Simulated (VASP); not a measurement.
Input of a VASP 6.6.1 run:

POSCAR

```
PbAu2
1.0
    0.0000000000      4.0224269439      4.0224269439
    4.0224269439      0.0000000000      4.0224269439
    4.0224269439      4.0224269439      0.0000000000
Pb Au
2 4
Direct
    0.0000000000      0.0000000000      0.0000000000
    0.2500000000      0.2500000000      0.2500000000
    0.6250000000      0.6250000000      0.6250000000
    0.1250000000      0.6250000000      0.6250000000
    0.6250000000      0.6250000000      0.1250000000
    0.6250000000      0.1250000000      0.6250000000
```

Contents of INCAR.step1:

```
SYSTEM = PbAu2
ALGO = Normal
EDIFF = 1E-4
ENCUT = 520
GGA = PE
ISMEAR = 0
LASPH = .TRUE.
LCHARG = .FALSE.
LREAL = .FALSE.
LWAVE = .TRUE.
NBANDS = 45
NELM = 80
PREC = Accurate
SIGMA = 0.02
```

File INCAR.step2:

```
SYSTEM = PbAu2
ALGO = Normal
EDIFF = 1E-6
ENCUT = 520
ISIF = 2
ISMEAR = 0
ISTART = 1
LASPH = .TRUE.
LCHARG = .FALSE.
LMIXTAU = .TRUE.
LREAL = .FALSE.
LWAVE = .FALSE.
METAGGA = R2SCAN
NBANDS = 45
NELM = 80
PREC = Accurate
SIGMA = 0.02
```

File KPOINTS:

```
k-points
0
G
  8 8 8
  0 0 0
```

Potentials or basis: VASP PAW PBE potentials, release 64 (Pb_d, Au).

Command:

```console
$ cat potpaw_PBE.64/Pb_d/POTCAR potpaw_PBE.64/Au/POTCAR > POTCAR
$ cp INCAR.step1 INCAR
$ mpirun -np 1 vasp_std > vasp.out
$ cp INCAR.step2 INCAR
$ mpirun -np 1 vasp_std > vasp.out
```

Question: Estimate the pressure.

Answer: 0.1 GPa.

Caveat: the PAW data sets were made with another functional, which shifts forces and pressure a little.

Cost: the r2SCAN single point behind this (6 atoms in its input) needed 5.1 min of wall time on one MPI rank of Intel Xeon 6975P-C (Granite Rapids). The host was shared, so the time is rough.
